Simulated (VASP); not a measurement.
# WS2 in VASP: settings compared

Aim: see how the results for WS2 move with the level of theory and the settings. Levels: BLYP, r2SCAN, LDA. Tasks: single point, relaxation of cell and atoms.

Everything below comes from runs of VASP 6.6.1. Logs are shortened: lines on timing, memory, paths and dates and some standing lists are left out, and cuts for length are marked.

### 1 The cell of the first run

The cell holds a slab with vacuum, 3 atoms: a = 3.261 Å, b = 3.261 Å, c = 16.952 Å, α = 90.00°, β = 90.00°, γ = 120.00°.

### 2 Single point, BLYP

File INCAR:

```
AGGAC = 1.0
AGGAX = 1.0
ALDAC = 0.0
ALDAX = 1.0
ALGO = Normal
EDIFF = 1E-6
ENCUT = 520
GGA = B5
ISIF = 2
ISMEAR = -1
LASPH = T
LCHARG = F
LREAL = F
LWAVE = F
NBANDS = 20
NELM = 100
PREC = Accurate
SIGMA = 0.05
```

File KPOINTS:

```
k-points
0
Gamma
  10 10 2
```

File POSCAR:

```
WS2
1.0
    3.2607110454      0.0000000000      0.0000000000
   -1.6303555227      2.8238585997      0.0000000000
    0.0000000000      0.0000000000     16.9524966170
W S
1 2
Direct
    0.0000000000      0.0000000000      0.0000000000
    0.3333333333      0.6666666667      0.0927205493
    0.3333333333      0.6666666667      0.9072794507
```

Potentials or basis: VASP PAW PBE potentials, release 64 (W_sv, S).

Started as:

```console
$ cat potpaw_PBE.64/W_sv/POTCAR potpaw_PBE.64/S/POTCAR > POTCAR
$ mpirun -np 1 vasp_std > vasp.out
```

OUTCAR:

```text
EDIFF = 1E-6
   ENCUT = 520
   GGA = B5
   ISIF = 2
   ISMEAR = -1
   LASPH = T
   LREAL = F
   NELM = 100
   PREC = Accurate

 ion  position               nearest neighbor table
   1  0.000  0.000  0.000-   2 2.45   3 2.45   2 2.45   3 2.45   2 2.45   3 2.45
   2  0.333  0.667  0.093-   1 2.45   1 2.45   1 2.45
   3  0.333  0.667  0.907-   1 2.45   1 2.45   1 2.45

  LATTYP: Found a hexagonal cell.
 ALAT       =     3.2607110454
 C/A-ratio  =     5.1990183678

  Lattice vectors:

 A1 = (   3.2607110454,   0.0000000000,   0.0000000000)
 A2 = (  -1.6303555227,   2.8238585997,   0.0000000000)
 A3 = (   0.0000000000,   0.0000000000,  16.9524966170)

Analysis of symmetry for initial positions (statically):
=====================================================================
 Subroutine PRICEL returns:
 Original cell was already a primitive cell.

 Routine SETGRP: Setting up the symmetry group for a
 hexagonal supercell.

 Subroutine GETGRP returns: Found 12 space group operations
 (whereof 12 operations were pure point group operations)
 out of a pool of 24 trial point group operations.

The static configuration has the point symmetry D_3h.

Analysis of symmetry for dynamics (positions and initial velocities):
=====================================================================
 Subroutine PRICEL returns:
 Original cell was already a primitive cell.

 Routine SETGRP: Setting up the symmetry group for a
 hexagonal supercell.

 Subroutine GETGRP returns: Found 12 space group operations
 (whereof 12 operations were pure point group operations)
 out of a pool of 24 trial point group operations.

The dynamic configuration has the point symmetry D_3h.

 Subroutine INISYM returns: Found 12 space group operations
 (whereof 12 operations are pure point group operations),
 and found     1 'primitive' translations

----------------------------------------------------------------------------------------

                                     Primitive cell

  volume of cell :     156.0950

  direct lattice vectors                    reciprocal lattice vectors
     3.260711045  0.000000000  0.000000000     0.306681575  0.177062690  0.000000000
    -1.630355523  2.823858600  0.000000000     0.000000000  0.354125380  0.000000000
     0.000000000  0.000000000 16.952496617     0.000000000  0.000000000  0.058988362

  length of vectors
     3.260711045  3.260711045 16.952496617     0.354125380  0.354125380  0.058988362

  position of ions in fractional coordinates (direct lattice)
     0.000000000  0.000000000  0.000000000
     0.333333333  0.666666667  0.092720549
     0.333333333  0.666666667  0.907279451

  ion indices of the primitive-cell ions
   primitive index   ion index
                 1           1
                 2           2
                 3           3

----------------------------------------------------------------------------------------

 KPOINTS: k-points

Automatic generation of k-mesh.
 Grid dimensions read from file:
 generate k-points for:   10   10    2

 Generating k-lattice:

  Cartesian coordinates                     Fractional coordinates (reciprocal lattice)
     0.030668158  0.017706269  0.000000000     0.100000000  0.000000000  0.000000000
     0.000000000  0.035412538  0.000000000     0.000000000  0.100000000  0.000000000
     0.000000000  0.000000000  0.029494181     0.000000000  0.000000000  0.500000000

  Length of vectors
     0.035412538  0.035412538  0.029494181

  Shift w.r.t. Gamma in fractional coordinates (k-lattice)
     0.000000000  0.000000000  0.000000000

 Subroutine IBZKPT returns following result:
 ===========================================

 Found     28 irreducible k-points:

 Following reciprocal coordinates:
            Coordinates               Weight
  0.000000  0.000000  0.000000      1.000000
  0.100000  0.000000  0.000000      6.000000
  0.200000  0.000000  0.000000      6.000000
  0.300000  0.000000  0.000000      6.000000
  0.400000  0.000000  0.000000      6.000000
  0.500000  0.000000  0.000000      3.000000
[... 16 lines left out ...]
  0.300000  0.100000  0.500000     12.000000
  0.400000  0.100000  0.500000     12.000000
 [... further k-points ...]
   k-points           NKPTS =     28   k-points in BZ     NKDIM =     28   number of bands    NBANDS=     20
   number of dos      NEDOS =    301   number of ions     NIONS =      3
   total plane-waves  NPLWV =  72576
   dimension x,y,z NGX =    24 NGY =   24 NGZ =  126
   dimension x,y,z NGXF=    48 NGYF=   48 NGZF=  252
   ions per type =               1   2
   NGX,Y,Z   is equivalent  to a cutoff of  12.24, 12.24, 12.36 a.u.
   NGXF,Y,Z  is equivalent  to a cutoff of  24.47, 24.47, 24.71 a.u.
 SYSTEM =  unknown system
   PREC   = accura    normal or accurate (medium, high low for compatibility)
   ISTART =      0    job   : 0-new  1-cont  2-samecut
   ICHARG =      2    charge: 1-file 2-atom 10-const
   ISPIN  =      1    spin polarized calculation?
   LNONCOLLINEAR =      F non collinear calculations
   LSORBIT =      F    spin-orbit coupling
   LASPH  =      T    aspherical Exc in radial PAW
   ENCUT  =  520.0 eV  38.22 Ry    6.18 a.u.   6.06  6.06 31.52*2*pi/ulx,y,z
   NELM   =    100;   NELMIN=  2; NELMDL= -5     # of ELM steps
   EDIFF  = 0.1E-05   stopping-criterion for ELM
   LREAL  =      F    real-space projection
   EDIFFG = 0.1E-04   stopping-criterion for IOM
   NSW    =      0    number of steps for IOM
   IBRION =     -1    ionic relax: 0-MD 1-quasi-New 2-CG
   NFREE  =      0    steps in history (QN), initial steepest desc. (CG)
   ISIF   =      2    stress and relaxation
   ISYM   =      2    0-nonsym 1-usesym 2-fastsym
   POTIM  = 0.5000    time-step for ionic-motion
   TEBEG  =    0.0;   TEEND  =   0.0 temperature during run
   PSTRESS=    0.0 pullay stress
   NELECT =      26.0000    total number of electrons
   NUPDOWN=      -1.0000    fix difference up-down
   EMIN   =  10.00;   EMAX   =-10.00  energy-range for DOS
   EFERMI =   0.00;   METHOD = LEGACY
   ISMEAR =    -1;   SIGMA  =   0.05  broadening in eV -4-tet -1-fermi 0-gaus
   EFERMI_NEDOS =   21; number of points for ismear=-14 and -15
   IALGO  =     38    algorithm
   IMIX   =      4    mixing-type and parameters
     AMIX     =   0.40;   BMIX     =  1.00
     AMIX_MAG =   1.60;   BMIX_MAG =  1.00
  volume/ion in A,a.u.               =      52.03       351.13
  Fermi-wavevector in a.u.,A,eV,Ry     =   0.900747  1.702166 11.039029  0.811346
  Thomas-Fermi vector in A             =   2.023743
   LORBIT       =      0    0 simple, 1 ext, 2 COOP (PROOUT), +10 PAW based schemes
   GGA     = B5    functional components
   LHFCALC =     F    Hartree Fock is set to
   AEXX    =    0.0000 exact exchange contribution
   IVDW    =     0    specifies the selected vdW correction
   LEPSILON=     F    determine dielectric tensor
   LRPA    =     F    only Hartree local field effects (RPA)
 non-spin polarized calculation
  energy-cutoff  :      520.00
  volume of cell :      156.09
 maximum number of plane-waves:      4252
   NGX = 13   NGY = 13   NGZ = 63

 number of electron      26.0000000 magnetization

 Free energy of the ion-electron system (eV)
  ---------------------------------------------------
  ext. energy  EPLUGINS =         0.00000000
  ---------------------------------------------------
  free energy    TOTEN  =       -21.01377211 eV

  energy without entropy =      -21.01377210  energy(sigma->0) =      -21.01377210

 E-fermi :  -0.2690     XC(G=0):  -4.2011

 val. band max:       -1.0593008479   @ k =   0.0000   0.0000   0.5000
 cond. band min:       0.5845096018   @ k =   0.3000   0.3000   0.0000
 fundamental gap:      1.6438104498
 Fermi energy:        -0.2689727650

 k-point     1 :       0.0000    0.0000    0.0000
  band No.  band energies     occupation
      1     -74.9100      2.00000
      2     -39.3402      2.00000
      3     -39.2638      2.00000
      4     -39.2638      2.00000
      5     -15.5107      2.00000
      6     -14.0132      2.00000
[... 12 lines left out ...]
     19       4.3180      0.00000
     20       4.3418      0.00000

 k-point     2 :       0.1000    0.0000    0.0000
  band No.  band energies     occupation
      1     -74.9088      2.00000
      2     -39.3359      2.00000
      3     -39.2886      2.00000
      4     -39.2697      2.00000
      5     -15.3668      2.00000
      6     -13.9620      2.00000
[... 12 lines left out ...]
     19       4.5291      0.00000
     20       4.7182      0.00000

 k-point     3 :       0.2000    0.0000    0.0000
  band No.  band energies     occupation
      1     -74.9059      2.00000
      2     -39.3528      2.00000
      3     -39.3245      2.00000
      4     -39.2849      2.00000
      5     -14.9686      2.00000
      6     -13.8213      2.00000
[... 12 lines left out ...]
     19       5.0552      0.00000
     20       5.6367      0.00000

 k-point     4 :       0.3000    0.0000    0.0000
  band No.  band energies     occupation
      1     -74.9022      2.00000
      2     -39.4311      2.00000
      3     -39.3103      2.00000
      4     -39.3036      2.00000
      5     -14.4201      2.00000
      6     -13.6316      2.00000
[... 12 lines left out ...]
     19       5.8214      0.00000
     20       5.9618      0.00000

 k-point     5 :       0.4000    0.0000    0.0000
  band No.  band energies     occupation
      1     -74.8992      2.00000
      2     -39.4937      2.00000
      3     -39.3188      2.00000
      4     -39.2989      2.00000
      5     -13.9092      2.00000
      6     -13.4624      2.00000
[... 12 lines left out ...]
     19       6.2469      0.00000
     20       6.4514      0.00000
[... 353 lines left out ...]
      6     -13.8657      2.00000
[... 12 lines left out ...]
     19       4.6576      0.00000
     20       5.7893      0.00000

 k-point    22 :       0.2000    0.1000    0.5000
  band No.  band energies     occupation
      1     -74.9035      2.00000
      2     -39.3982      2.00000
      3     -39.3152      2.00000
      4     -39.3033      2.00000
      5     -14.6190      2.00000
      6     -13.6982      2.00000
[... 12 lines left out ...]
     19       5.3455      0.00000
     20       6.4533      0.00000

 k-point    23 :       0.3000    0.1000    0.5000
  band No.  band energies     occupation
      1     -74.9001      2.00000
      2     -39.4641      2.00000
      3     -39.3247      2.00000
      4     -39.3024      2.00000
      5     -14.0791      2.00000
      6     -13.5128      2.00000
[... 12 lines left out ...]
     19       6.1652      0.00000
     20       6.2726      0.00000

 k-point    24 :       0.4000    0.1000    0.5000
  band No.  band energies     occupation
      1     -74.8981      2.00000
      2     -39.5044      2.00000
      3     -39.3380      2.00000
      4     -39.2945      2.00000
      5     -13.6991      2.00000
      6     -13.3870      2.00000
[... 12 lines left out ...]
     19       6.8061      0.00000
     20       7.0526      0.00000

 [... further k-points ...]
[... 5 lines left out ...]
  --------------------------------------------------------------------------------------
  -------------------------------------------------------------------------------------
  Total        0.0943523      0.0943523      0.0736587      0.0000000      0.0000000      0.0000000
  in kB        0.9684430      0.9684430      0.7560420      0.0000000      0.0000000      0.0000000
  external PRESSURE =       0.8976427 kB  Pullay stress =       0.0000000 kB

 VOLUME and BASIS-vectors are now :
 -----------------------------------------------------------------------------
  energy-cutoff  :      520.00
  volume of cell :      156.09
      direct lattice vectors                 reciprocal lattice vectors
     3.260711045  0.000000000  0.000000000     0.306681575  0.177062690  0.000000000
    -1.630355523  2.823858600  0.000000000     0.000000000  0.354125380  0.000000000
     0.000000000  0.000000000 16.952496617     0.000000000  0.000000000  0.058988362

 POSITION                                       TOTAL-FORCE (eV/Angst)
 -----------------------------------------------------------------------------------
      0.00000      0.00000      0.00000        -0.000000      0.000000      0.000000
     -0.00000      1.88257      1.57184         0.000000     -0.000000      0.034453
     -0.00000      1.88257     15.38065         0.000000     -0.000000     -0.034453
 -----------------------------------------------------------------------------------
    total drift:                                0.000000     -0.000000     -0.000000

  FREE ENERGIE OF THE ION-ELECTRON SYSTEM (eV)
  ---------------------------------------------------
  free  energy   TOTEN  =       -21.0137721067 eV

  energy  without entropy=      -21.0137720983  energy(sigma->0) =      -21.01377210
```

It took 92 s on 1 thread of AMD EPYC 7R13 (Zen 3), shared host; peak memory 0.25 GiB.

What came out:

```
Free energy            : -21.0138 eV
Largest force          : 0.034 eV/Å
Band gap on the k mesh : 1.64 eV, indirect (least direct gap 1.92 eV)
```

Forces on the atoms (eV/Å):
```
W    0.000  0.000  0.000
S    0.000  0.000  0.034
S    0.000  0.000 -0.034
```

Caveat: the PAW data sets were made with another functional, which shifts forces and pressure a little; spin-orbit coupling is left out, which moves the levels of the heavy elements.

### 3 Single point, r2SCAN

This run uses another cell than the first one, of 49.52 Å³/atom, 0.952 times its volume.

File POSCAR:

```
WS2
1.0
    3.1811212414      0.0000000000      0.0000000000
   -1.5905606207      2.7549318076      0.0000000000
    0.0000000000      0.0000000000     16.9507461143
W S
1 2
Direct
    0.0000000000      0.0000000000      0.0000000000
    0.3333333333      0.6666666667      0.0919753381
    0.3333333333      0.6666666667      0.9080246619
```

File INCAR.step1:

```
SYSTEM = WS2
PREC = Accurate ; ENCUT = 520
ISMEAR = -1 ; SIGMA = 0.05
LREAL = .False. ; LASPH = .True.
NELM = 100 ; NBANDS = 20
GGA = PE ; ALGO = Normal
EDIFF = 1E-4 ; LWAVE = .True.
LCHARG = .False.
```

File INCAR.step2:

```
SYSTEM = WS2
PREC = Accurate ; ENCUT = 520
EDIFF = 1E-6 ; ISMEAR = -1
SIGMA = 0.05 ; LREAL = .False.
LASPH = .True. ; NELM = 100
ALGO = Normal ; ISIF = 2
LWAVE = .False. ; LCHARG = .False.
METAGGA = R2SCAN ; LMIXTAU = .True.
NBANDS = 20 ; ISTART = 1
```

File KPOINTS:

```
Automatic mesh
0
Gamma
  10 10 2
  0 0 0
```

Potentials or basis: VASP PAW PBE potentials, release 64 (W_sv, S).

Started as:

```console
$ cat potpaw_PBE.64/W_sv/POTCAR potpaw_PBE.64/S/POTCAR > POTCAR
$ cp INCAR.step1 INCAR
$ mpirun -np 1 vasp_std > vasp.out
$ cp INCAR.step2 INCAR
$ mpirun -np 1 vasp_std > vasp.out
```

It took 5.5 min on 1 thread of AMD EPYC 7R13 (Zen 3), shared host; peak memory 0.28 GiB.

Results (log left out):

```yaml
Free_energy: -70.0410 eV
Largest_force: 0.022 eV/Å
Band_gap_on_the_k_mesh: 2.12 eV, indirect (least direct gap 2.29 eV)
```

Forces in eV/Å, atoms in the order of the input:
```
W    0.000  0.000  0.000
S    0.000  0.000  0.022
S    0.000  0.000 -0.022
```

Levels at points of the mesh, in eV from the valence-band top:
| k point | band 11 | band 12 | band 13 | band 14 | band 15 | band 16 |
| --- | --- | --- | --- | --- | --- | --- |
| (0.00, 0.00, 0.00) | -1.78 | -1.78 | 0.00 | 3.08 | 3.08 | 3.23 |
| (0.50, 0.00, 0.00) | -2.27 | -1.43 | -0.98 | 3.00 | 3.47 | 4.41 |
| (0.00, 0.00, 0.50) | -1.78 | -1.78 | 0.00 | 3.08 | 3.08 | 3.23 |
| (0.50, 0.00, 0.50) | -2.27 | -1.43 | -0.98 | 3.00 | 3.47 | 4.41 |

Caveat: the PAW data sets were made with another functional, which shifts forces and pressure a little; spin-orbit coupling is left out, which moves the levels of the heavy elements.

(Part 1 of 2 ends here.)
